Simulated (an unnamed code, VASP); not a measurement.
## ZrO2 in VASP and in the unnamed code

```
O Zr
1.0
     3.61747    0.00000    0.00000
    -1.80874    3.13282    0.00000
     0.00000    0.00000   27.29139
O Zr
10 5
Direct
  0.00000 0.00000 0.25649
  0.33333 0.66667 0.31061
  0.66667 0.33333 0.36472
  0.00000 0.00000 0.41883
  0.33333 0.66667 0.47294
  0.66667 0.33333 0.52706
  0.00000 0.00000 0.58117
  0.33333 0.66667 0.63528
  0.66667 0.33333 0.68939
  0.00000 0.00000 0.74351
  0.66667 0.33333 0.28355
  0.33333 0.66667 0.39177
  0.00000 0.00000 0.50000
  0.66667 0.33333 0.60823
  0.33333 0.66667 0.71645
```

Alike in both runs: task single point; functional PBE; k mesh 9 × 9 × 1; occupations gaussian, width 0.03 eV; no spin polarisation.

|  | VASP | unnamed code |
| --- | --- | --- |
| version | VASP 6.6.1 | unnamed code |
| potentials or method | VASP PAW PBE potentials, release 64 (O, Zr_sv) | scalar-relativistic, plane waves, PAW |
| plane-wave cutoff (eV) | 520 | 420 |
| valence electrons in the cell | 120 | 120 |

```csv
,VASP,unnamed code,unnamed code less VASP
gap on the k mesh at the Fermi level (eV),3.48,3.49,+0.010
least direct gap on the mesh (eV),3.81,3.82,+0.011
rms of the force components (eV/Å),0.247,0.250,+0.0025
```

The functional is the same, so the differences come from potentials, cutoffs and numerics. The unnamed code's warnings: structure snapped to symmetry.

Time and hardware:

- unnamed code: 12 s of wall time on 4 threads of an Intel Xeon Platinum 8488C (Sapphire Rapids), started by `dft run input.yaml --threads 4 --pin off --max-ram 10240MiB --backend cpu --events-out ev --progress --plain --runs-dir out`.

Each time is that of a single run on a shared host, so it is rough. A run may also have computed things that aren't shown. The unnamed code was a development build.
